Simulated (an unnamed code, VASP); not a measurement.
**One calculation of Rb, two programs**

The input INCAR:

```
SYSTEM = Rb
PREC = Accurate
ENCUT = 500
EDIFF = 1E-7
ISMEAR = -1
SIGMA = 0.1
LREAL = .False.
LASPH = .True.
NELM = 120
ALGO = Normal
ISIF = 3
LWAVE = .False.
LCHARG = .False.
GGA = B5
ALDAX = 1.0
AGGAX = 1.0
AGGAC = 1.0
ALDAC = 0.0
IBRION = 2
NSW = 80
EDIFFG = -0.01
GGA_COMPAT = .False.
NELMIN = 4
```

The input KPOINTS:

```
regular mesh
0
Gamma
  7 7 7
  0 0 0
```

File POSCAR:

```
Rb
1.0
    4.5480067166      0.0000000000      0.0000000000
    0.0000000000      4.5480067166      0.0000000000
    0.0000000000      0.0000000000      4.5480067166
Rb
1
Direct
    0.0000000000      0.0000000000      0.0000000000
```

Input for the unnamed code:

```yaml
crystal:
  lattice:
    - [4.5480067166, 0.0, 0.0]
    - [0.0, 4.5480067166, 0.0]
    - [0.0, 0.0, 4.5480067166]
  atoms:
    - { symbol: Rb, position: [0.0, 0.0, 0.0] }
hamiltonian:
  xc: blyp
  pseudopotentials:
    kind: paw
    paw:
      Rb: "pseudopotentials/Rb.paw"
basis:
  ecutwfc: 420
  fft_grid_basis: typed
kpoints:
  mp_grid: { grid: [7, 7, 7], shift: [0, 0, 0] }
magnetization:
  spin_polarized: false
scf:
  occupations: { method: fermi_dirac, width: 0.1 }
relax:
  max_steps: 60
  f_tol: 0.01
  cell: {}
```

Alike in both runs: task relaxation of cell and atoms; functional BLYP; k mesh 7 × 7 × 7; occupations fermi-dirac, width 0.1 eV; no spin polarisation.

|  | VASP | unnamed code |
| --- | --- | --- |
| version | VASP 6.6.1 | unnamed code |
| potentials or method | VASP PAW PBE potentials, release 64 (Rb_sv), cutoff 500 eV | plane waves (420 eV) with PAW, scalar-relativistic |
| valence electrons in the cell | 9 | 9 |

VASP gave:

```
relaxed volume (Å³/atom)                                     : 110.89
relaxed cell length with the largest relative difference (Å) : 4.804
```

What did the unnamed code give for the same quantities?

Relaxed volume (Å³/atom): 109.53; relaxed cell length with the largest relative difference (Å): 4.785.

VASP's potentials were made for PBE, not for BLYP.

Noted on VASP's run: the volume moved by over 15 %.

Cost of the runs:

|  | unnamed code | VASP |
| --- | --- | --- |
| wall time | 2.2 s | not given |
| run on | 2 threads | 1 core |
| processor | Intel Xeon Platinum 8559C (Emerald Rapids) | AMD EPYC 7R43 (Zen 3) |
| launch command | not recorded | `mpirun -np 1 vasp_std > vasp.out` |

Each run was timed once on a shared host, so it is rough. The unnamed code's time covers its whole relaxation, of 5 steps. The unnamed code was a development build.
